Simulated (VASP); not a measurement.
A run of VASP 6.6.1:

Contents of INCAR:

```
PREC = Accurate
ENCUT = 520
EDIFF = 1E-6
ISMEAR = 0
SIGMA = 0.1
LREAL = Auto
LASPH = T
NELM = 80
ALGO = Normal
ISIF = 2
LWAVE = F
LCHARG = F
GGA = PE
NBANDS = 102
```

KPOINTS

```
Automatic mesh
0
Gamma
  4 4 4
  0.5 0.5 0.5
```

The input POSCAR:

```
Zn14Cu
1.0
    3.9288069991      3.9288069991      3.9288069991
   -3.9288069991      3.9288069991     -3.9288069991
   -3.9288069991     -3.9288069991      3.9288069991
Cu Zn
1 14
Direct
    0.0000000000      0.0101936797     -0.0101936797
    0.2401913609      0.7571901599      0.0104770990
    0.0000000000      0.5031718281      0.4968281721
    0.2455097693      0.4963793081      0.2479052802
    0.5074396631      0.5020798936      0.0053597695
    0.0000000000      0.2523095434      0.7476904568
    0.2401913609      0.2297142619      0.4830012012
    0.4970480862      0.2471393989      0.2499086874
    0.7544902309      0.2508695388      0.0023955109
    0.2455097693     -0.0023955109      0.7491304614
    0.4925603371     -0.0053597695      0.4979201067
    0.7598086393     -0.0104770990      0.2428098403
    0.5029519140      0.7500913129      0.7528606014
    0.7544902309      0.7520947200      0.5036206921
    0.7598086393      0.5169987990      0.7702857383
```

Potentials or basis: VASP PAW PBE potentials, release 64 (Cu, Zn).

Launch:

```bash
$ cat potpaw_PBE.64/Cu/POTCAR potpaw_PBE.64/Zn/POTCAR > POTCAR
$ mpirun -np 1 vasp_std > vasp.out
```

Hardware: 1 thread of AMD EPYC 9R45 (Zen 5), with other jobs on the host.

**Question.** How long does it take, and how much memory?

**Answer.** It took 9.9 min on 1 thread of AMD EPYC 9R45 (Zen 5), with other jobs on the host, peak memory 0.49 GiB. Counts: scf iterations 16, k points 15.
